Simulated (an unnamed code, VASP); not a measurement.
Ta2N in VASP and in the unnamed code

```xyz
9
Lattice="5.3167 0.0000 0.0000 -2.6584 4.6044 0.0000 0.0000 0.0000 4.9617" Properties=species:S:1:pos:R:3 pbc="T T T"
Ta    1.7734    3.0716    3.7330
Ta   -0.8850    1.5328    3.7330
Ta    1.7699    0.0000    3.7330
Ta    0.8850    1.5328    1.2288
Ta   -1.7734    3.0716    1.2288
Ta    3.5468    0.0000    1.2288
N     2.6584    1.5348    2.4809
N     0.0000    3.0696    2.4809
N     0.0000    0.0000    0.0000
```

Change from the starting cell: equal strain along all axes, cell held, atoms relaxed: +1.0 %.

Alike in both runs: functional PBEsol; k mesh 12 × 12 × 8; occupations gaussian, width 0.1 eV; no spin polarisation.

The unnamed code relaxed the structure, and its values are those at the end. VASP's run is a single point on that final structure, the one shown.

|  | VASP | unnamed code |
| --- | --- | --- |
| version | VASP 6.6.1 | unnamed code |
| potentials or method | VASP PAW PBE potentials, release 64 (Ta_pv, N) | scalar-relativistic, plane waves, PAW |
| plane-wave cutoff (eV) | 520 | 420 |
| valence electrons in the cell | 81 | 93 |

The unnamed code gave:

```
gap on the k mesh at the Fermi level (eV) : none
pressure (GPa)                            : -8.5
rms of the force components (eV/Å)        : 0.000
```

Problem. What did VASP give for the same quantities?

Solution. gap on the k mesh at the Fermi level (eV): none; pressure (GPa): -8.1; rms of the force components (eV/Å): 0.007.

VASP's potentials were made for PBE, not for PBEsol. A gap of «none» marks a metal or a gap that the smearing closes. VASP's potentials hold 81 valence electrons a cell and the unnamed code's 93, so a difference there can come from the potentials and not from the codes. The unnamed code's warnings: stress scf threshold loose.

Spin-orbit coupling is off throughout.

Cost of the runs:

- unnamed code: 34 s of wall time on 2 threads of an Intel Xeon 6975P-C (Granite Rapids), started by `dft run input.yaml --threads 2 --pin off --max-ram 5120MiB --backend cpu --events-out ev --progress --plain --runs-dir out`.

Each run was timed once on a host shared with other jobs, which can slow it. The unnamed code's time covers its whole relaxation, of 3 steps. The unnamed code was a development build.
